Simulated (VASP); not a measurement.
Crystal: CaF2.

```
Ca F
1.0
     0.00000    2.73125    2.73125
     2.73125    0.00000    2.73125
     2.73125    2.73125    0.00000
Ca F
1 2
Direct
  0.00000 0.00000 0.00000
  0.25000 0.25000 0.25000
  0.75000 0.75000 0.75000
```

Base run:

- Program: VASP 6.6.1
- Functional: PBE
- Potentials or basis: VASP PAW PBE potentials, release 64 (Ca_sv, F)
- Cutoff: 600 eV
- k mesh: 8 × 8 × 8
- Occupations: gaussian, width 0.05 eV
- Spin: no spin polarisation

Its results: band gap on the k mesh 7.28 eV (least direct gap 7.53 eV); pressure 2.4 GPa.

Task: The run is repeated on the same cell with these changes: dispersion from none to D3(BJ). What comes out?

Result: Band gap on the k mesh 7.28 eV (least direct gap 7.53 eV); pressure 0.5 GPa.

Dispersion adds attraction, which lowers the pressure at fixed volume and, as a term added to the energy, leaves the levels alone.

A k mesh can miss the band edges.

Wall-clock times with 3 atoms in the input: PBE single point, 16 s; PBE+D3(BJ) single point, 16 s. They ran on one MPI rank of Intel Xeon Platinum 8488C (Sapphire Rapids). Each time covers all that its run computed. The hosts were shared with other jobs.
